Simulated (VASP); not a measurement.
Input of a VASP 6.6.1 run:

INCAR

```
SYSTEM = In
  PREC = Accurate
  ENCUT = 520
  EDIFF = 1E-6
  ISMEAR = 0
  SIGMA = 0.2
  LREAL = .False.
  LASPH = .True.
  NELM = 100
  ALGO = Fast
  ISIF = 2
  LWAVE = .False.
  LCHARG = .True.
  GGA = PE
  LELF = .True.
  LVHAR = .True.
  NBANDS = 48
```

The input KPOINTS:

```
Automatic mesh
0
Gamma
  6 6 2
  0 0 0
```

The input POSCAR:

```
In
1.0
    3.3533591681      0.0000000000      0.0000000000
   -1.6766795841      2.9040942276      0.0000000000
    0.0000000000      0.0000000000     17.3053104000
In
6
Direct
    0.6666666667      0.3333333333      0.3398320000
    0.6666666667      0.3333333333      0.8398320000
    0.6666666667      0.3333333333      0.1601680000
    0.6666666667      0.3333333333      0.6601680000
    1.0000000000      1.0000000000      0.0000000000
    1.0000000000      1.0000000000      0.5000000000
```

Potentials or basis: VASP PAW PBE potentials, release 64 (In_d).

Run with:

```bash
$ cat potpaw_PBE.64/In_d/POTCAR > POTCAR
$ mpirun -np 1 vasp_std > vasp.out
```

Problem. Estimate the pressure.

Solution. -0.3 GPa.

Problem. Predict the band gap on the k mesh.

Solution. Zero (bands 39 and 40 overlap by 4.04 eV).

Stress tensor (GPa, compression positive):
```
-0.15  0.00  0.00
 0.00 -0.15  0.00
 0.00  0.00 -0.46
```

Caveat: the k points lie up to 0.36 Å⁻¹ apart, too coarse for converged energies and pressures of a metal; spin-orbit coupling is left out, which moves the levels of the heavy elements.

Timing: the PBE single point behind this (6 atoms in its input) needed 83 s (wall time) on one MPI rank of Intel Xeon 6975P-C (Granite Rapids). The host was shared with other jobs, which can slow a run.
